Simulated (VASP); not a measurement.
# Hf12H (a cell with a defect) in VASP: relaxation of the atoms with LDA

Aim: the relaxation of the atoms of Hf12H (a cell with a defect) with LDA.

Program: VASP 6.6.1. These are calculated values, not measurements. Logs are shortened: lines on timing, memory, paths and dates and some standing lists are left out, and cuts for length are marked.

### Step 1. The cell of the first run

The cell holds a defect, 13 atoms: a = 6.400 Å, b = 9.600 Å, c = 5.062 Å, α = 90.00°, β = 90.00°, γ = 120.00°.

### Step 2. Relaxation of the atoms, LDA

INCAR reads:

```
SYSTEM = Hf12H
PREC = Accurate
ENCUT = 520
EDIFF = 1E-6
ISMEAR = -1
SIGMA = 0.05
LREAL = .FALSE.
LASPH = .TRUE.
NELM = 60
ALGO = Normal
ISIF = 2
LWAVE = .FALSE.
LCHARG = .FALSE.
GGA = CA
IBRION = 2
NSW = 45
EDIFFG = -0.08
KPAR = 2
```

KPOINTS reads:

```
Automatic mesh
0
G
  3 2 3
  0 0 0
```

POSCAR reads:

```
Hf12H
1.0
    6.4000000000      0.0000000000      0.0000000000
   -4.8000000000      8.3138440000      0.0000000000
    0.0000000000      0.0000000000      5.0624000000
Hf H
12 1
Direct
    0.0000000000      0.0000000000      0.0000000000
    0.1666667000      0.2222222000      0.5000000000
    0.0000000000      0.3333333000      0.0000000000
    0.1666667000      0.5555556000      0.5000000000
    0.0000000000      0.6666667000      0.0000000000
    0.1666667000      0.8888889000      0.5000000000
    0.5000000000      0.0000000000      0.0000000000
    0.6666667000      0.2222222000      0.5000000000
    0.5000000000      0.3333333000      0.0000000000
    0.6666667000      0.5555556000      0.5000000000
    0.5000000000      0.6666667000      0.0000000000
    0.6666667000      0.8888889000      0.5000000000
    0.3274202000      0.7757680000      0.7642859000
```

Potentials or basis: VASP PAW LDA potentials, release 64 (Hf_pv, H).

The run is started by

```console
$ cat potpaw_LDA.64/Hf_pv/POTCAR potpaw_LDA.64/H/POTCAR > POTCAR
$ mpirun -np 2 vasp_std > vasp.out
```

OUTCAR:

```text
SYSTEM = Hf12H
   PREC = Accurate
   ENCUT = 520
   EDIFF = 1E-6
   ISMEAR = -1
   LREAL = .FALSE.
   LASPH = .TRUE.
   NELM = 60
   ISIF = 2
   GGA = CA
   IBRION = 2
   NSW = 45
   EDIFFG = -0.08

 ion  position               nearest neighbor table
   1  0.000  0.000  0.000-  12 3.13  12 3.13   2 3.13   2 3.13   6 3.13   6 3.13   5 3.20   3 3.20
                             9 3.20  11 3.20   7 3.20   7 3.20
   2  0.167  0.222  0.500-   9 3.13   9 3.13   1 3.13   1 3.13   3 3.13   3 3.13   6 3.20  12 3.20
                             8 3.20   8 3.20  10 3.20   4 3.20
   3  0.000  0.333  0.000-   8 3.13   8 3.13   2 3.13   2 3.13   4 3.13   4 3.13   1 3.20   7 3.20
                             9 3.20   9 3.20  11 3.20   5 3.20
   4  0.167  0.556  0.500-  13 2.27  11 3.13  11 3.13   5 3.13   5 3.13   3 3.13   3 3.13   6 3.20
                            12 3.20  10 3.20  10 3.20   8 3.20   2 3.20
   5  0.000  0.667  0.000-  13 2.17  10 3.13  10 3.13   6 3.13   6 3.13   4 3.13   4 3.13   1 3.20
                             7 3.20  11 3.20  11 3.20   9 3.20   3 3.20
   6  0.167  0.889  0.500-  13 2.27   7 3.13   7 3.13   5 3.13   5 3.13   1 3.13   1 3.13   2 3.20
                             4 3.20   8 3.20  10 3.20  12 3.20  12 3.20
   7  0.500  0.000  0.000-  13 2.21   6 3.13   6 3.13   8 3.13   8 3.13  12 3.13  12 3.13  11 3.20
                             9 3.20   3 3.20   5 3.20   1 3.20   1 3.20
   8  0.667  0.222  0.500-   3 3.13   3 3.13   7 3.13   7 3.13   9 3.13   9 3.13  12 3.20   6 3.20
                             2 3.20   2 3.20   4 3.20  10 3.20
   9  0.500  0.333  0.000-   2 3.13   2 3.13   8 3.13   8 3.13  10 3.13  10 3.13   7 3.20   1 3.20
                             3 3.20   3 3.20   5 3.20  11 3.20
  10  0.667  0.556  0.500-   5 3.13   5 3.13  11 3.13  11 3.13   9 3.13   9 3.13  12 3.20   6 3.20
                             4 3.20   4 3.20   2 3.20   8 3.20
  11  0.500  0.667  0.000-  13 2.21   4 3.13   4 3.13  12 3.13  12 3.13  10 3.13  10 3.13   7 3.20
                             1 3.20   5 3.20   5 3.20   3 3.20   9 3.20
  12  0.667  0.889  0.500-  13 2.31   1 3.13   1 3.13  11 3.13  11 3.13   7 3.13   7 3.13  10 3.20
                             8 3.20   2 3.20   4 3.20   6 3.20   6 3.20
  13  0.327  0.776  0.764-   5 2.17  11 2.21   7 2.21   4 2.27   6 2.27  12 2.31

  LATTYP: Found a simple monoclinic cell.
 ALAT       =     6.4000000000
 B/A-ratio  =     0.7910000000
 C/A-ratio  =     1.3228756745
 COS(beta)  =    -0.1889822338

  Lattice vectors:

 A1 = (   6.4000000000,   0.0000000000,   0.0000000000)
 A2 = (   0.0000000000,   0.0000000000,   5.0624000000)
 A3 = (  -1.6000000000,  -8.3138440000,   0.0000000000)

Analysis of symmetry for initial positions (statically):
=====================================================================
 Subroutine PRICEL returns:
 Original cell was already a primitive cell.

 Routine SETGRP: Setting up the symmetry group for a
 simple monoclinic supercell.

 Subroutine GETGRP returns: Found  1 space group operations
 (whereof  1 operations were pure point group operations)
 out of a pool of  4 trial point group operations.

The static configuration has the point symmetry C_1 .

Analysis of symmetry for dynamics (positions and initial velocities):
=====================================================================
 Subroutine PRICEL returns:
 Original cell was already a primitive cell.

 Routine SETGRP: Setting up the symmetry group for a
 simple monoclinic supercell.

 Subroutine GETGRP returns: Found  1 space group operations
 (whereof  1 operations were pure point group operations)
 out of a pool of  4 trial point group operations.

The dynamic configuration has the point symmetry C_1 .

 Subroutine INISYM returns: Found  1 space group operations
 (whereof  1 operations are pure point group operations),
 and found     1 'primitive' translations

----------------------------------------------------------------------------------------

                                     Primitive cell

  volume of cell :     269.3632

  direct lattice vectors                    reciprocal lattice vectors
     6.400000000  0.000000000  0.000000000     0.156250000  0.090210978  0.000000000
    -4.800000000  8.313844000  0.000000000     0.000000000  0.120281304  0.000000000
     0.000000000  0.000000000  5.062400000     0.000000000  0.000000000  0.197534766

  length of vectors
     6.400000000  9.600000107  5.062400000     0.180421958  0.120281304  0.197534766

  position of ions in fractional coordinates (direct lattice)
     0.000000000  0.000000000  0.000000000
     0.166666700  0.222222200  0.500000000
     1.000000000  0.333333300  0.000000000
     0.166666700  0.555555600  0.500000000
     1.000000000  0.666666700  0.000000000
     0.166666700  0.888888900  0.500000000
     0.500000000  0.000000000  0.000000000
     0.666666700  0.222222200  0.500000000
     0.500000000  0.333333300  0.000000000
     0.666666700  0.555555600  0.500000000
     0.500000000  0.666666700  0.000000000
     0.666666700  0.888888900  0.500000000
     0.327420200  0.775768000  0.764285900

  ion indices of the primitive-cell ions
   primitive index   ion index
                 1           1
                 2           2
                 3           3
                 4           4
                 5           5
                 6           6
                 7           7
                 8           8
                 9           9
                10          10
                11          11
                12          12
                13          13

----------------------------------------------------------------------------------------

 KPOINTS: Automatic mesh

Automatic generation of k-mesh.
 Grid dimensions read from file:
 generate k-points for:    3    2    3

 Generating k-lattice:

  Cartesian coordinates                     Fractional coordinates (reciprocal lattice)
     0.052083333  0.030070326  0.000000000     0.333333333  0.000000000  0.000000000
     0.000000000  0.060140652  0.000000000     0.000000000  0.500000000  0.000000000
     0.000000000  0.000000000  0.065844922     0.000000000  0.000000000  0.333333333

  Length of vectors
     0.060140653  0.060140652  0.065844922

  Shift w.r.t. Gamma in fractional coordinates (k-lattice)
     0.000000000  0.000000000  0.000000000

 -----------------------------------------------------------------------------
|                                                                             |
|           W    W    AA    RRRRR   N    N  II  N    N   GGGG   !!!           |
|           W    W   A  A   R    R  NN   N  II  NN   N  G    G  !!!           |
|           W    W  A    A  R    R  N N  N  II  N N  N  G       !!!           |
|           W WW W  AAAAAA  RRRRR   N  N N  II  N  N N  G  GGG   !            |
|           WW  WW  A    A  R   R   N   NN  II  N   NN  G    G                |
|           W    W  A    A  R    R  N    N  II  N    N   GGGG   !!!           |
|                                                                             |
|     Your reciprocal lattice and k-lattice belong to different lattice       |
|     classes:                                                                |
|                                                                             |
|        The reciprocal lattice is simple monoclinic,                         |
|        whereas your k-lattice is hexagonal.                                 |
|                                                                             |
|     Results are often still useful ...                                      |
|                                                                             |
 -----------------------------------------------------------------------------

 Subroutine IBZKPT returns following result:
 ===========================================

 Found     10 irreducible k-points:

 Following reciprocal coordinates:
            Coordinates               Weight
  0.000000  0.000000  0.000000      1.000000
  0.333333  0.000000  0.000000      2.000000
  0.000000  0.500000  0.000000      1.000000
  0.333333  0.500000  0.000000      2.000000
  0.000000  0.000000  0.333333      2.000000
  0.333333  0.000000  0.333333      2.000000
 -0.333333 -0.000000  0.333333      2.000000
  0.000000  0.500000  0.333333      2.000000
  0.333333  0.500000  0.333333      2.000000
 -0.333333  0.500000  0.333333      2.000000
   k-points           NKPTS =     10   k-points in BZ     NKDIM =     10   number of bands    NBANDS=     72
   number of dos      NEDOS =    301   number of ions     NIONS =     13
   total plane-waves  NPLWV = 138240
   dimension x,y,z NGX =    48 NGY =   72 NGZ =   40
   dimension x,y,z NGXF=    96 NGYF=  144 NGZF=   80
   ions per type =              12   1
   NGX,Y,Z   is equivalent  to a cutoff of  12.47, 12.47, 13.14 a.u.
   NGXF,Y,Z  is equivalent  to a cutoff of  24.94, 24.94, 26.27 a.u.
 SYSTEM =  Hf12H
   PREC   = accura    normal or accurate (medium, high low for compatibility)
   ISTART =      0    job   : 0-new  1-cont  2-samecut
   ICHARG =      2    charge: 1-file 2-atom 10-const
   ISPIN  =      1    spin polarized calculation?
   LNONCOLLINEAR =      F non collinear calculations
   LSORBIT =      F    spin-orbit coupling
   LASPH  =      T    aspherical Exc in radial PAW
   ENCUT  =  520.0 eV  38.22 Ry    6.18 a.u.  11.90 17.85  9.41*2*pi/ulx,y,z
   NELM   =     60;   NELMIN=  2; NELMDL= -5     # of ELM steps
   EDIFF  = 0.1E-05   stopping-criterion for ELM
   LREAL  =      F    real-space projection
   EDIFFG = -.8E-01   stopping-criterion for IOM
   NSW    =     45    number of steps for IOM
   IBRION =      2    ionic relax: 0-MD 1-quasi-New 2-CG
   NFREE  =      1    steps in history (QN), initial steepest desc. (CG)
   ISIF   =      2    stress and relaxation
   ISYM   =      2    0-nonsym 1-usesym 2-fastsym
   POTIM  = 0.5000    time-step for ionic-motion
   TEBEG  =    0.0;   TEEND  =   0.0 temperature during run
   PSTRESS=    0.0 pullay stress
   NELECT =     121.0000    total number of electrons
   NUPDOWN=      -1.0000    fix difference up-down
   EMIN   =  10.00;   EMAX   =-10.00  energy-range for DOS
   EFERMI =   0.00;   METHOD = LEGACY
   ISMEAR =    -1;   SIGMA  =   0.05  broadening in eV -4-tet -1-fermi 0-gaus
   EFERMI_NEDOS =   21; number of points for ismear=-14 and -15
   IALGO  =     38    algorithm
   IMIX   =      4    mixing-type and parameters
     AMIX     =   0.40;   BMIX     =  1.00
     AMIX_MAG =   1.60;   BMIX_MAG =  1.00
  volume/ion in A,a.u.               =      20.72       139.83
  Fermi-wavevector in a.u.,A,eV,Ry     =   1.253787  2.369314 21.388120  1.571982
  Thomas-Fermi vector in A             =   2.387623
   LORBIT       =      0    0 simple, 1 ext, 2 COOP (PROOUT), +10 PAW based schemes
   GGA     = CA    functional components
   LHFCALC =     F    Hartree Fock is set to
   AEXX    =    0.0000 exact exchange contribution
   IVDW    =     0    specifies the selected vdW correction
   LEPSILON=     F    determine dielectric tensor
   LRPA    =     F    only Hartree local field effects (RPA)
 conjugate gradient relaxation of ions
 non-spin polarized calculation
  energy-cutoff  :      520.00
  volume of cell :      269.36
 maximum number of plane-waves:      7282
   NGX = 23   NGY = 35   NGZ = 19

--------------------------------------- Ionic step        1  -------------------------------------------

 number of electron     121.0000027 magnetization

 Free energy of the ion-electron system (eV)
  ---------------------------------------------------
  ext. energy  EPLUGINS =         0.00000000
  ---------------------------------------------------
  free energy    TOTEN  =      -131.52681900 eV

  energy without entropy =     -131.37862736  energy(sigma->0) =     -131.45272318

------------------------ aborting loop because EDIFF is reached ----------------------------------------

  FORCE on cell =-STRESS in cart. coord.  units (eV):
  Direction    XX          YY          ZZ          XY          YZ          ZX
  --------------------------------------------------------------------------------------
  -------------------------------------------------------------------------------------
  Total      -11.6970907    -11.5939397    -11.3510209      0.0698903     -0.0600787     -0.0143299
  in kB      -69.5745067    -68.9609631    -67.5160772      0.4157085     -0.3573494     -0.0852344
  external PRESSURE =     -68.6838490 kB  Pullay stress =       0.0000000 kB
[... 220 lines left out ...]
  energy  without entropy=     -131.4764968089  energy(sigma->0) =     -131.54101867

--------------------------------------- Ionic step        6  -------------------------------------------

 number of electron     121.0000000 magnetization

 Free energy of the ion-electron system (eV)
  ---------------------------------------------------
  ext. energy  EPLUGINS =         0.00000000
  ---------------------------------------------------
  free energy    TOTEN  =      -131.60788357 eV

  energy without entropy =     -131.47955912  energy(sigma->0) =     -131.54372134

 E-fermi :   4.8459     XC(G=0): -11.5002

 val. band max:        4.8408316270   @ k =   0.3333   0.5000   0.3333
 cond. band min:       4.8500634620   @ k =   0.0000   0.0000   0.3333
 fundamental gap:      0.0092318350
 Fermi energy:         4.8459493453

 k-point     1 :       0.0000    0.0000    0.0000
  band No.  band energies     occupation
      1     -26.1117      2.00000
      2     -25.9526      2.00000
      3     -25.8992      2.00000
      4     -25.8747      2.00000
      5     -25.8625      2.00000
      6     -25.8428      2.00000
[... 779 lines left out ...]
  FREE ENERGIE OF THE ION-ELECTRON SYSTEM (eV)
  ---------------------------------------------------
  free  energy   TOTEN  =      -131.6078835656 eV

  energy  without entropy=     -131.4795591233  energy(sigma->0) =     -131.54372134

 reached required accuracy - stopping structural energy minimisation
```

Wall time 5.5 min (2 MPI ranks of AMD EPYC 9R45 (Zen 5), shared host); peak memory 0.35 GiB.

What came out:

```
Free energy                  : -131.6079 eV
Energy gained by relaxing    : 6.2 meV/atom
Ionic steps                  : 6
Pressure after relaxing      : -6.8 GPa
Largest force after relaxing : 0.062 eV/Å
Band gap on the k mesh       : zero (an odd number of electrons rules out a gap without spin polarisation)
```

Forces in eV/Å, atoms in the order of the input:
```
Hf   0.002 -0.014  0.023
Hf   0.016  0.038  0.046
Hf   0.016  0.016  0.007
Hf   0.004 -0.001  0.028
Hf  -0.008  0.004 -0.007
Hf  -0.004 -0.023  0.026
Hf  -0.006  0.012 -0.028
Hf  -0.020 -0.017  0.005
Hf  -0.015 -0.032 -0.038
Hf   0.001  0.010 -0.014
Hf   0.018  0.014 -0.023
Hf  -0.016 -0.013  0.014
H    0.013  0.007 -0.040
```

Step by step:
```tsv
step	energy change (eV)	largest force (eV/Å)	pressure (GPa)
1	0.0000	0.4436	-6.87
2	-0.0416	0.2838	-6.91
3	-0.0681	0.1524	-6.89
4	-0.0750	0.0939	-6.88
5	-0.0787	0.0986	-6.84
6	-0.0811	0.0616	-6.83
```

Final structure:
```
Hf H
1.0
     6.40000    0.00000    0.00000
    -4.80000    8.31384    0.00000
     0.00000    0.00000    5.06240
Hf H
12 1
Direct
  0.00207 0.00268 0.00225
  0.16468 0.22073 0.49645
  0.99644 0.33039 0.00496
  0.16239 0.54929 0.50558
  0.99005 0.66274 0.00018
  0.16211 0.89353 0.50651
  0.50303 0.00542 0.99614
  0.66969 0.22469 0.49587
  0.50172 0.33463 0.00477
  0.66407 0.55304 0.49886
  0.50321 0.66214 0.99509
  0.67777 0.89312 0.50118
  0.33018 0.77670 0.75646
```

Caveat: the k points lie up to 0.41 Å⁻¹ apart, too coarse for converged energies and pressures of a metal; spin-orbit coupling is left out, which moves the levels of the heavy elements; the relaxation stopped at a loose force limit of 0.08 eV/Å, so its end isn't a converged minimum.
